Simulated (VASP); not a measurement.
Here is a VASP 6.6.1 calculation.

The input POSCAR:

```
TePb
1.0
    0.0000000000      3.2351584803      3.2351584803
    3.2351584803      0.0000000000      3.2351584803
    3.2351584803      3.2351584803      0.0000000000
Pb Te
1 1
Direct
    0.0000000000      0.0000000000      0.0000000000
    0.5000000000      0.5000000000      0.5000000000
```

The input INCAR.step1:

```
PREC     = Accurate       # precision mode
ENCUT    = 520            # plane-wave cutoff, eV
EDIFF    = 1E-5           # SCF threshold, eV
ISMEAR   = 0              # smearing method
SIGMA    = 0.01           # smearing width, eV
LREAL    = False          # projectors in reciprocal space
LASPH    = True           # aspherical terms in the spheres
NELM     = 100            # most SCF steps
ALGO     = Normal         # electronic algorithm
ISIF     = 2              # what is computed and relaxed
LWAVE    = True           # write WAVECAR
LCHARG   = False          # write CHGCAR
GGA      = PE             # functional
NBANDS   = 17             # bands
```

The input INCAR.step2:

```
PREC     = Accurate       # precision mode
ENCUT    = 520            # plane-wave cutoff, eV
EDIFF    = 1E-7           # SCF threshold, eV
ISMEAR   = 0              # smearing method
SIGMA    = 0.01           # smearing width, eV
LREAL    = False          # projectors in reciprocal space
LASPH    = True           # aspherical terms in the spheres
NELM     = 100            # most SCF steps
ALGO     = Normal         # electronic algorithm
ISIF     = 2              # what is computed and relaxed
LWAVE    = False          # write WAVECAR
LCHARG   = False          # write CHGCAR
GGA      = PE             # functional
LHFCALC  = True           # exact exchange
HFSCREEN = 0.2079         # screening, 1/A
PRECFOCK = Normal       
ISTART   = 1            
NBANDS   = 17             # bands
```

File KPOINTS:

```
regular mesh
0
Gamma
  6 6 6
```

Potentials or basis: VASP PAW PBE potentials, release 64 (Pb_d, Te).

Command:

```sh
$ cat potpaw_PBE.64/Pb_d/POTCAR potpaw_PBE.64/Te/POTCAR > POTCAR
$ cp INCAR.step1 INCAR
$ mpirun -np 1 vasp_std > vasp.out
$ cp INCAR.step2 INCAR
$ mpirun -np 1 vasp_std > vasp.out
```

Q: Estimate the band gap on the k mesh.

A: 1.09 eV.

Q: What does it give for the pressure?

A: 0.8 GPa.

Caveat: the cell differs from its parent crystal (strain -1.0%); the structure was generated, so it needn't be the stable form of TePb; the PAW data sets were made with another functional, which shifts forces and pressure a little; spin-orbit coupling is left out, which moves the levels of the heavy elements. A k mesh can miss the band edges.

Run time: the HSE06 single point behind this (2 atoms in its input) took 3 h of wall time on one MPI rank of virtual AMD Turin. The host was shared with other jobs, which can slow a run.
